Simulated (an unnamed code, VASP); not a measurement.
# Two plane-wave programs on WS2

```
CELL_PARAMETERS angstrom
3.04315 0.00000 0.00000
-1.52157 2.63544 0.00000
0.00000 0.00000 11.99143
ATOMIC_POSITIONS crystal
W 0.33333 0.66667 0.25000
W 0.66667 0.33333 0.75000
S 0.66667 0.33333 0.38334
S 0.66667 0.33333 0.11666
S 0.33333 0.66667 0.88334
S 0.33333 0.66667 0.61666
```

Change from the starting cell: hydrostatic strain -4.0%.

Alike in both runs: task single point; functional r2SCAN; k mesh 12 × 12 × 2; no spin polarisation.

```csv
,VASP,unnamed code
version,VASP 6.6.1,unnamed code
potentials or method,"VASP PAW PBE potentials, release 64 (W_sv, S)","plane waves, PAW"
plane-wave cutoff (eV),520,500
occupations,"gaussian, width 0.01 eV",fixed
valence electrons in the cell,52,52
```

VASP gave:

```
gap on the k mesh at the Fermi level (eV)                     : 0.95
pressure (GPa)                                                : 14.4
traceless stress, the component that is largest in VASP (GPa) : -7.72
rms of the force components (eV/Å)                            : 0.013
```

Task: Which values does the unnamed code return?

Result: gap on the k mesh at the Fermi level (eV): 0.93; pressure (GPa): 14.1; traceless stress, the component that is largest in VASP (GPa): -7.65; rms of the force components (eV/Å): 0.026.

VASP's potentials were made for PBE, not for r2SCAN. Atom by atom the forces differ by 0.013 eV/Å (rms over components).

Spin-orbit coupling is off throughout.

Cost of the runs:

- unnamed code: 5.4 s of wall time on 2 threads of an AMD EPYC 7R13 (Zen 3), started by `dft run input.yaml --threads 2 --pin off --max-ram 29491MiB --backend cpu --events-out ev --progress --plain --runs-dir out`.

Each time is that of a single run on a host shared with other jobs, which can slow it. A time includes anything else that the run computed. The unnamed code was a development build.
